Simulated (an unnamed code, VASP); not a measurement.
B2P3 in VASP and in the unnamed code

Contents of INCAR:

```
SYSTEM = B2P3
PREC = Accurate ; ENCUT = 520
EDIFF = 1E-6 ; ISMEAR = 0
SIGMA = 0.1 ; LREAL = Auto
LASPH = .True. ; NELM = 100
ALGO = Fast ; ISIF = 2
LWAVE = .False. ; LCHARG = .False.
GGA = PE ; NBANDS = 70
```

KPOINTS

```
regular mesh
0
Gamma
  5 5 5
  0 0 0
```

File POSCAR:

```
B2P3
1.0
    7.0359130000      0.4693660000      0.5166560000
    0.5027410000      7.1185840000      0.1680410000
    0.5466890000      0.1625050000      7.1977500000
P B
15 10
Direct
    0.3382915056      0.7664808259      0.7762483314
    0.6779994866      0.9521315836      0.8399205308
    0.6025971383      0.3359893520      0.1830401523
    0.1694506267      0.0669160444      0.7692559450
    0.5277946226      0.9620659467      0.3639989311
    0.8319572629      0.8905179040      0.1946330400
    0.9029182283      0.2925500206      0.8999204246
    0.4736678252      0.6845674258      0.4934659532
    0.0936732178      0.6692162791      0.4702684351
    0.0107438341      0.1910705541      0.3979299155
    0.3347291679      0.9177796043      0.1536896118
    0.1917270106      0.3444232773      0.1729909072
    0.7913167015      0.5707934382      0.5263956474
    0.4432362673      0.1746807232      0.7718089701
    0.1685577930      0.5436086417      0.7598050686
    0.7445579441      0.1095823225      0.0361179510
    0.7221519616      0.4457245267      0.7686732507
    0.7442638745      0.3271792795      0.4085230674
    0.5082775738      0.7599199950      0.9627367013
    0.0627539235      0.9194744317      0.3208386640
    0.8350463528      0.6527420022      0.0773612956
    0.0226000524      0.4942328574      0.0107449846
    0.6548878819      0.5468777856      0.9975176920
    0.2835528782      0.1441485103      0.0060762065
    0.6237196501      0.3174948745      0.6297479734
```

Input for the unnamed code:

```yaml
crystal:
  lattice:
    - [7.035913, 0.469366, 0.516656]
    - [0.502741, 7.118584, 0.168041]
    - [0.546689, 0.162505, 7.19775]
  atoms:
    - { symbol: P, position: [0.3382915056, 0.7664808259, 0.7762483314] }
    - { symbol: P, position: [0.6779994866, 0.9521315836, 0.8399205308] }
    - { symbol: P, position: [0.6025971383, 0.335989352, 0.1830401523] }
    - { symbol: P, position: [0.1694506267, 0.0669160444, 0.769255945] }
    - { symbol: P, position: [0.5277946226, 0.9620659467, 0.3639989311] }
    - { symbol: P, position: [0.8319572629, 0.890517904, 0.19463304] }
    - { symbol: P, position: [0.9029182283, 0.2925500206, 0.8999204246] }
    - { symbol: P, position: [0.4736678252, 0.6845674258, 0.4934659532] }
    - { symbol: P, position: [0.0936732178, 0.6692162791, 0.4702684351] }
    - { symbol: P, position: [0.0107438341, 0.1910705541, 0.3979299155] }
    - { symbol: P, position: [0.3347291679, 0.9177796043, 0.1536896118] }
    - { symbol: P, position: [0.1917270106, 0.3444232773, 0.1729909072] }
    - { symbol: P, position: [0.7913167015, 0.5707934382, 0.5263956474] }
    - { symbol: P, position: [0.4432362673, 0.1746807232, 0.7718089701] }
    - { symbol: P, position: [0.168557793, 0.5436086417, 0.7598050686] }
    - { symbol: B, position: [0.7445579441, 0.1095823225, 0.036117951] }
    - { symbol: B, position: [0.7221519616, 0.4457245267, 0.7686732507] }
    - { symbol: B, position: [0.7442638745, 0.3271792795, 0.4085230674] }
    - { symbol: B, position: [0.5082775738, 0.759919995, 0.9627367013] }
    - { symbol: B, position: [0.0627539235, 0.9194744317, 0.320838664] }
    - { symbol: B, position: [0.8350463528, 0.6527420022, 0.0773612956] }
    - { symbol: B, position: [0.0226000524, 0.4942328574, 0.0107449846] }
    - { symbol: B, position: [0.6548878819, 0.5468777856, 0.997517692] }
    - { symbol: B, position: [0.2835528782, 0.1441485103, 0.0060762065] }
    - { symbol: B, position: [0.6237196501, 0.3174948745, 0.6297479734] }
basis:
  ecutwfc: 420
kpoints:
  mp_grid: { grid: [5, 5, 5] }
hamiltonian:
  xc: pbe
scf:
  occupations: { method: gaussian, width: 0.1 }
  n_extra_bands: 12
output:
  forces: true
  stress: true
  eigenvalues: true
  populations: true
  dos:
    method: { smearing: { sigma: 0.1, scheme: gaussian } }
    projected: true
    de: 0.02
```

Alike in both runs: task single point; functional PBE; k mesh 5 × 5 × 5; occupations gaussian, width 0.1 eV; no spin polarisation.

```csv
,VASP,unnamed code
version,VASP 6.6.1,unnamed code
potentials or method,"VASP PAW PBE potentials, release 64 (P, B)","scalar-relativistic, plane waves, PAW"
plane-wave cutoff (eV),520,420
valence electrons in the cell,105,105
```

```tsv
	VASP	unnamed code	unnamed code less VASP
gap on the k mesh at the Fermi level (eV)	none	none	-
rms of the force components (eV/Å)	0.037	0.034	-0.0027
```

Atom by atom the forces differ by 0.017 eV/Å (rms over components). A gap of «none» marks a metal or a gap that the smearing closes.

Time and hardware:

- unnamed code: 114 s of wall time on 2 threads of an Intel Xeon at 2.7 GHz, started by `dft run input.yaml --threads 2 --pin off --max-ram 5120MiB --backend cpu --events-out ev --progress --plain --runs-dir out`.

Each time is that of a single run on a host shared with other jobs, which can slow it. A time includes anything else that the run computed. The unnamed code was a development build.
